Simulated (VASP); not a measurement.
Wanted: the native input for a VASP 6.6.1 run.

* Task: relaxation of cell and atoms
* Functional: PBE
* Potentials or basis: VASP PAW PBE potentials, release 64 (In_d, Sb)
* Cutoff: 600 eV
* k mesh: 6 × 6 × 6
* Occupations: fermi-dirac, width 0.02 eV
* Spin: no spin polarisation
* Dipole correction: no
* Further INCAR settings: ALGO = Normal; EDIFF = 1e-07; IBRION = 2; EDIFFG = -0.005; NSW = 80; ISIF = 3

The structure of InSb lies in POSCAR:

```
InSb
1.0
    0.0000000000      3.2166492898      3.2166492898
    3.2166492898      0.0000000000      3.2166492898
    3.2166492898      3.2166492898      0.0000000000
In Sb
1 1
Direct
    0.0000000000      0.0000000000      0.0000000000
    0.2500000000      0.2500000000      0.2500000000
```

These files were run (other wordings do the same):

INCAR

```
SYSTEM = InSb
PREC     = Accurate       ! precision mode
ENCUT    = 600            ! plane-wave cutoff, eV
EDIFF    = 1E-7           ! SCF threshold, eV
ISMEAR   = -1             ! smearing method
SIGMA    = 0.02           ! smearing width, eV
LREAL    = .False.        ! projectors in reciprocal space
LASPH    = .True.         ! aspherical terms in the spheres
NELM     = 80             ! most SCF steps
ALGO     = Normal         ! electronic algorithm
ISIF     = 3              ! what is computed and relaxed
LWAVE    = .False.        ! write WAVECAR
LCHARG   = .False.        ! write CHGCAR
GGA      = PE             ! functional
IBRION   = 2              ! ionic algorithm
NSW      = 80             ! ionic steps
EDIFFG   = -0.005         ! ionic threshold
```

KPOINTS

```
Automatic mesh
0
Gamma
  6 6 6
  0 0 0
```

Potentials or basis: VASP PAW PBE potentials, release 64 (In_d, Sb).

Run with:

```console
$ cat potpaw_PBE.64/In_d/POTCAR potpaw_PBE.64/Sb/POTCAR > POTCAR
$ mpirun -np 1 vasp_std > vasp.out
```

It gave:

```
Relaxed volume                        : 36.54 Å³/atom
Relaxed cell                          : a = 4.693 Å, b = 4.693 Å, c = 4.693 Å, α = 60.00°, β = 60.00°, γ = 60.00°
Space group after relaxing (to 0.1 Å) : F-43m (No. 216)
Energy gained by relaxing             : 40.5 meV/atom
Ionic steps                           : 3
Pressure after relaxing               : 0.0 GPa
Band gap on the k mesh                : zero (filled and empty bands touch)
```

Caveat: semilocal functionals underestimate gaps, and a narrow one can read as zero; spin-orbit coupling is left out, which moves the levels of the heavy elements.

It took 24 s on 1 thread of Intel(R) Xeon(R) 6975P-C (Granite Rapids), on a shared host, peak memory 0.21 GiB.
